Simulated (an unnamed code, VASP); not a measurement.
**CaPd4: VASP beside the unnamed code**

```
Ca Pd
1.0
     4.40806    0.00000    0.00000
     0.00000    4.40806    0.00000
     0.00000    0.00000    4.40806
Ca Pd
1 4
Direct
  0.50000 0.50000 0.50000
  0.00000 0.50000 0.50000
  0.50000 0.00000 0.50000
  0.50000 0.50000 0.00000
  0.00000 0.00000 0.00000
```

Alike in both runs: task relaxation of cell and atoms; functional PBE; k mesh 4 × 4 × 4; occupations gaussian, width 0.1 eV; no spin polarisation.

|  | VASP | unnamed code |
| --- | --- | --- |
| version | VASP 6.6.1 | unnamed code |
| potentials or method | VASP PAW PBE potentials, release 64 (Ca_sv, Pd_sv_GW) | scalar-relativistic, plane waves, PAW |
| plane-wave cutoff (eV) | 630 | 420 |
| valence electrons in the cell | 82 | 82 |

The unnamed code gave:

```
gap on the k mesh at the Fermi level, each at its own relaxed structure (eV)  : none
relaxed volume (Å³/atom)                                                      : 22.47
relaxed length of the cell vector where the two differ most in proportion (Å) : 4.825
```

Task: What did VASP give for the same quantities?

Result: gap on the k mesh at the Fermi level, each at its own relaxed structure (eV): none; relaxed volume (Å³/atom): 21.94; relaxed length of the cell vector where the two differ most in proportion (Å): 4.787.

A gap of «none» marks a metal or a gap that the smearing closes.

Noted on VASP's run: the volume moved by over 15 %.

Cost of the runs:

- unnamed code: 7.6 s of wall time on 1 thread of an AMD EPYC 9R45 (Zen 5), started by `dft run input.yaml --threads 1 --pin off --max-ram 2048MiB --backend cpu --events-out ev --progress --plain --runs-dir out`.

Each time is that of a single run on a shared host, so it is rough. The unnamed code's time covers its whole relaxation, of 7 steps. The unnamed code was a development build.
